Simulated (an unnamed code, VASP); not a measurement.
**SrTa2As2: VASP beside the unnamed code**

INCAR

```
SYSTEM = SrTa2As2
ALGO     = Normal         ! electronic algorithm
EDIFF    = 1E-6           ! SCF threshold, eV
ENCUT    = 500            ! plane-wave cutoff, eV
GGA      = PE             ! functional
GGA_COMPAT= .FALSE.      
ISIF     = 2              ! what is computed and relaxed
ISMEAR   = -1             ! smearing method
LASPH    = .TRUE.         ! aspherical terms in the spheres
LCHARG   = .TRUE.         ! write CHGCAR
LELF     = .TRUE.         ! ELF
LREAL    = .FALSE.        ! projectors in reciprocal space
LVHAR    = .TRUE.       
LWAVE    = .FALSE.        ! write WAVECAR
NBANDS   = 29             ! bands
NELM     = 120            ! most SCF steps
PREC     = Accurate       ! precision mode
SIGMA    = 0.0461         ! smearing width, eV
```

File KPOINTS:

```
k-points
0
G
  5 5 3
  0 0 0
```

POSCAR

```
SrTa2As2
1.0
    2.1902470000      3.7936190000      0.0000000000
   -2.1902470000      3.7936190000      0.0000000000
    0.0000000000      0.0000000000      7.3825690000
As Sr Ta
2 1 2
Direct
    0.3333000000      0.3334000000      0.2600000000
    0.6667000000      0.6666000000      0.7400000000
    0.0000000000      0.0000000000      0.0000000000
    0.3333000000      0.3334000000      0.6200000000
    0.6667000000      0.6666000000      0.3800000000
```

Input for the unnamed code:

```yaml
crystal:
  lattice:
    - [2.190247, 3.793619, 0.0]
    - [-2.190247, 3.793619, 0.0]
    - [0.0, 0.0, 7.382569]
  atoms:
    - { symbol: As, position: [0.3333, 0.3334, 0.26] }
    - { symbol: As, position: [0.6667, 0.6666, 0.74] }
    - { symbol: Sr, position: [0.0, 0.0, 0.0] }
    - { symbol: Ta, position: [0.3333, 0.3334, 0.62] }
    - { symbol: Ta, position: [0.6667, 0.6666, 0.38] }
  symmetry: { tolerance: 0.0003 }
kpoints:
  mp_grid: { grid: [5, 5, 3], shift: [0, 0, 0] }
magnetization:
  spin_polarized: false
scf:
  occupations: { method: fermi_dirac, width: 0.0461 }
hamiltonian:
  pseudopotentials: { kind: paw }
  xc: pbe
basis:
  ecutwfc: 420
output:
  forces: true
  stress: true
  eigenvalues: true
```

Alike in both runs: task single point; functional PBE; k mesh 5 × 5 × 3; occupations fermi-dirac, width 0.0461 eV; no spin polarisation.

|  | VASP | unnamed code |
| --- | --- | --- |
| version | VASP 6.6.1 | unnamed code |
| potentials or method | VASP PAW PBE potentials, release 64 (As, Sr_sv, Ta_pv) | PAW plane waves |
| plane-wave cutoff (eV) | 500 | 420 |
| valence electrons in the cell | 42 | 66 |

The unnamed code gave:

```
gap on the k mesh at the Fermi level (eV)                     : none
pressure (GPa)                                                : -6.2
traceless stress, the component that is largest in VASP (GPa) : 4.47
rms of the force components (eV/Å)                            : 0.440
```

Question: What did VASP give for the same quantities?

Answer: gap on the k mesh at the Fermi level (eV): none; pressure (GPa): -6.0; traceless stress, the component that is largest in VASP (GPa): 4.49; rms of the force components (eV/Å): 0.439.

Atom by atom the forces differ by 0.005 eV/Å (rms over components). A gap of «none» marks a metal or a gap that the smearing closes. VASP's potentials hold 42 valence electrons a cell and the unnamed code's 66, so a difference there can come from the potentials and not from the codes. The unnamed code's warnings: structure snapped to symmetry.

Neither program's run includes spin-orbit coupling.
